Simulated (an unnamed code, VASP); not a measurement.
One calculation of Sb, two programs

```
Sb
1.0
     7.06488    0.00000    0.00000
    -3.53244    6.11837    0.00000
     0.00000    0.00000   22.31000
Sb
6
Direct
  0.77778 0.55556 0.59076
  0.44884 0.91485 0.58558
  0.12997 0.24475 0.58394
  0.43987 0.23084 0.66502
  0.12778 0.57168 0.66005
  0.78811 0.91174 0.65596
```

Alike in both runs: task single point; functional PBE; dispersion D3(BJ); k mesh 6 × 6 × 1; occupations gaussian, width 0.04 eV; no spin polarisation.

```csv
,VASP,unnamed code
version,VASP 6.6.1,unnamed code
potentials or method,"VASP PAW PBE potentials, release 64 (Sb)","scalar-relativistic, plane waves, PAW"
plane-wave cutoff (eV),400,420
valence electrons in the cell,30,90
```

|  | VASP | unnamed code | unnamed code less VASP |
| --- | --- | --- | --- |
| gap on the k mesh at the Fermi level (eV) | 1.19 | 1.18 | -0.006 |
| least direct gap on the mesh (eV) | 1.40 | 1.37 | -0.030 |
| rms of the force components (eV/Å) | 0.081 | 0.061 | -0.0202 |

Atom by atom the forces differ by 0.050 eV/Å (rms over components). VASP's potentials hold 30 valence electrons a cell and the unnamed code's 90, so a difference there can come from the potentials and not from the codes.

Spin-orbit coupling is off throughout.

Run times:

|  | VASP | unnamed code |
| --- | --- | --- |
| wall time | not given | 8.4 s |
| run on | 1 core | 4 threads |
| processor | virtual AMD Turin | AMD EPYC 9R45 (Zen 5) |
| launch command | `mpirun -np 1 vasp_std > vasp.out` | `dft run input.yaml --threads 4 --pin off --max-ram 11264MiB --backend cpu --events-out ev --progress --plain --runs-dir out` |

Each time is that of a single run on a shared host, so it is rough. A run may also have computed things that aren't shown. The unnamed code was a development build. These times show the scale of the cost.
